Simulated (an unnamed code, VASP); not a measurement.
**One calculation of CaS, two programs**

Contents of INCAR:

```
SYSTEM = CaS
PREC     = Accurate       ! precision mode
ENCUT    = 500            ! plane-wave cutoff, eV
EDIFF    = 1E-6           ! SCF threshold, eV
ISMEAR   = 0              ! smearing method
SIGMA    = 0.02           ! smearing width, eV
LREAL    = .FALSE.        ! projectors in reciprocal space
LASPH    = .TRUE.         ! aspherical terms in the spheres
NELM     = 120            ! most SCF steps
ALGO     = Normal         ! electronic algorithm
ISIF     = 2              ! what is computed and relaxed
LWAVE    = .FALSE.        ! write WAVECAR
LCHARG   = .FALSE.        ! write CHGCAR
GGA      = CA             ! functional
NBANDS   = 15             ! bands
GGA_COMPAT= .FALSE.
```

File KPOINTS:

```
Automatic mesh
0
G
  8 8 8
  0 0 0
```

File POSCAR:

```
CaS
1.0
    0.0000000000      2.7820362447      2.7820362447
    2.7820362447      0.0000000000      2.7820362447
    2.7820362447      2.7820362447      0.0000000000
Ca S
1 1
Direct
    0.0000000000      0.0000000000      0.0000000000
    0.5000000000      0.5000000000      0.5000000000
```

Input for the unnamed code:

```yaml
crystal:
  lattice:
    - [0.0, 2.7820362447, 2.7820362447]
    - [2.7820362447, 0.0, 2.7820362447]
    - [2.7820362447, 2.7820362447, 0.0]
  atoms:
    - { symbol: Ca, position: [0.0, 0.0, 0.0] }
    - { symbol: S, position: [0.5, 0.5, 0.5] }
basis:
  ecutwfc: 420
kpoints:
  mp_grid: { grid: [8, 8, 8] }
  band_path:
    path:
      - [[0.0, 0.0, 0.0], [0.5, 0.0, 0.5], [0.625, 0.25, 0.625]]
      - [[0.375, 0.375, 0.75], [0.0, 0.0, 0.0], [0.5, 0.5, 0.5], [0.5, 0.25, 0.75], [0.5, 0.0, 0.5]]
    npoints: 10
hamiltonian:
  xc: lda
scf:
  occupations: { method: gaussian, width: 0.02 }
  n_extra_bands: 7
output:
  forces: true
  stress: true
  eigenvalues: true
```

Alike in both runs: task single point; functional LDA; k mesh 8 × 8 × 8; occupations gaussian, width 0.02 eV; no spin polarisation.

|  | VASP | unnamed code |
| --- | --- | --- |
| version | VASP 6.6.1 | unnamed code |
| potentials or method | VASP PAW LDA potentials, release 64 (Ca_sv, S) | scalar-relativistic, plane waves, PAW |
| plane-wave cutoff (eV) | 500 | 420 |
| valence electrons in the cell | 16 | 16 |

```tsv
	VASP	unnamed code	unnamed code less VASP
gap on the k mesh at the Fermi level (eV)	1.96	1.97	+0.012
least direct gap on the mesh (eV)	2.83	2.84	+0.012
pressure (GPa)	0.3	0.0	-0.26
```

LDA's correlation is that of Perdew and Zunger in VASP and of Perdew and Wang (1992) in the unnamed code.

Run times:

- unnamed code: 0.41 s of wall time on 4 threads of an Intel Xeon 6975P-C (Granite Rapids), started by `dft run input.yaml --threads 4 --pin off --max-ram 8192MiB --backend cpu --events-out ev --progress --plain --runs-dir out`.

Each run was timed once on a host shared with other jobs, which can slow it. A time includes anything else that the run computed. The unnamed code was a development build.
